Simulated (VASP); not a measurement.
Wanted: the native input for a VASP 6.6.1 run.

* Task: single point
* Functional: PBE
* Dispersion: D3(BJ)
* Potentials or basis: VASP PAW PBE potentials, release 64 (In_d, Sb)
* Cutoff: 500 eV
* k mesh: 10 × 10 × 10
* Occupations: gaussian, width 0.1 eV
* Spin: no spin polarisation
* Dipole correction: no
* Further INCAR settings: ALGO = Normal; EDIFF = 1e-06; NBANDS = 22

The structure of InSb3 lies in POSCAR:

```
InSb3
1.0
    0.0000000000      3.7945550000      3.7945550000
    3.7945550000      0.0000000000      3.7945550000
    3.7945550000      3.7945550000      0.0000000000
In Sb
1 3
Direct
    0.0000000000      0.0000000000      0.0000000000
    0.2500000000      0.2500000000      0.2500000000
    0.7500000000      0.7500000000      0.7500000000
    0.5000000000      0.5000000000      0.5000000000
```

One way to write it, as run:

INCAR

```
PREC = Accurate ; ENCUT = 500
EDIFF = 1E-6 ; ISMEAR = 0
SIGMA = 0.1 ; LREAL = False
LASPH = True ; NELM = 120
ALGO = Normal ; ISIF = 2
LWAVE = False ; LCHARG = False
GGA = PE ; IVDW = 12
NBANDS = 22 ; GGA_COMPAT = False
```

KPOINTS

```
regular mesh
0
Gamma
  10 10 10
```

Potentials or basis: VASP PAW PBE potentials, release 64 (In_d, Sb).

Run with:

```bash
$ cat potpaw_PBE.64/In_d/POTCAR potpaw_PBE.64/Sb/POTCAR > POTCAR
$ mpirun -np 1 vasp_std > vasp.out
```

Results of the run:

| Property | Result |
| --- | --- |
| Pressure | -2.9 GPa |
| Band gap on the k mesh | zero (bands 14 and 15 overlap by 3.42 eV) |
| Dispersion energy per atom | -0.464 eV |

Caveat: spin-orbit coupling is left out, which moves the levels of the heavy elements.

Run time: 67 s on 1 thread of Intel(R) Xeon(R) Platinum 8259CL CPU @ 2.50GHz (Skylake/Cascade Lake) (shared host), peak memory 0.3 GiB.
